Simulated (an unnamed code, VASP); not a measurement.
**One calculation of Os, two programs**

The input POSCAR:

```
Os
1.0
    3.4265512802      0.0000000000      0.0000000000
   -1.7132756401      2.9674804561      0.0000000000
    0.0000000000      0.0000000000      5.6538096124
Os
4
Direct
    0.3333333333      0.6666666667      0.4375000000
    0.6666666667      0.3333333333      0.9375000000
    0.6666666667      0.3333333333      0.5625000000
    0.3333333333      0.6666666667      0.0625000000
```

Contents of INCAR.step1:

```
PREC = Accurate ; ENCUT = 600
ISMEAR = 0 ; SIGMA = 0.1
LREAL = False ; LASPH = True
NELM = 80 ; GGA = PE
ALGO = Normal ; EDIFF = 1E-4
LWAVE = True ; LCHARG = False
```

INCAR.step2

```
PREC = Accurate ; ENCUT = 600
EDIFF = 1E-7 ; ISMEAR = 0
SIGMA = 0.1 ; LREAL = False
LASPH = True ; NELM = 80
ALGO = Normal ; ISIF = 3
LWAVE = False ; LCHARG = False
METAGGA = R2SCAN ; LMIXTAU = True
IBRION = 2 ; NSW = 90
EDIFFG = -0.04 ; ISTART = 1
```

Contents of KPOINTS:

```
regular mesh
0
Gamma
  6 6 4
```

Input for the unnamed code:

```yaml
crystal:
  lattice:
    - [3.4265512802, 0.0, 0.0]
    - [-1.7132756401, 2.9674804561, 0.0]
    - [0.0, 0.0, 5.6538096124]
  atoms:
    - { symbol: Os, position: [0.3333333333, 0.6666666667, 0.4375] }
    - { symbol: Os, position: [0.6666666667, 0.3333333333, 0.9375] }
    - { symbol: Os, position: [0.6666666667, 0.3333333333, 0.5625] }
    - { symbol: Os, position: [0.3333333333, 0.6666666667, 0.0625] }
basis:
  ecutwfc: 500
kpoints:
  mp_grid: { grid: [6, 6, 4] }
hamiltonian:
  xc: r2scan
scf:
  occupations: { method: gaussian, width: 0.1 }
  lower_state_search: "off"
output:
  forces: true
  stress: true
  eigenvalues: true
relax:
  adjacent_minimum: "off"
  f_tol: 0.04
  max_steps: 70
  cell: { stress_tol: 0.4 }
```

Alike in both runs: task relaxation of cell and atoms; functional r2SCAN; k mesh 6 × 6 × 4; occupations gaussian, width 0.1 eV; no spin polarisation.

```csv
,VASP,unnamed code
version,VASP 6.6.1,unnamed code
potentials or method,"VASP PAW PBE potentials, release 64 (Os)","scalar-relativistic, plane waves, PAW"
plane-wave cutoff (eV),600,500
valence electrons in the cell,32,64
```

```tsv
	VASP	unnamed code	unnamed code less VASP
gap on the k mesh at the Fermi level, each at its own relaxed structure (eV)	none	none	-
relaxed volume (Å³/atom)	20.94	21.03	+0.084
relaxed length of the cell vector where the two differ most in proportion (Å)	6.549	6.560	+0.0110
```

VASP's potentials were made for PBE, not for r2SCAN. A gap of «none» marks a metal or a gap that the smearing closes. VASP's potentials hold 32 valence electrons a cell and the unnamed code's 64, so a difference there can come from the potentials and not from the codes.

Spin-orbit coupling is off throughout. Noted on VASP's run: the volume moved by over 15 %.
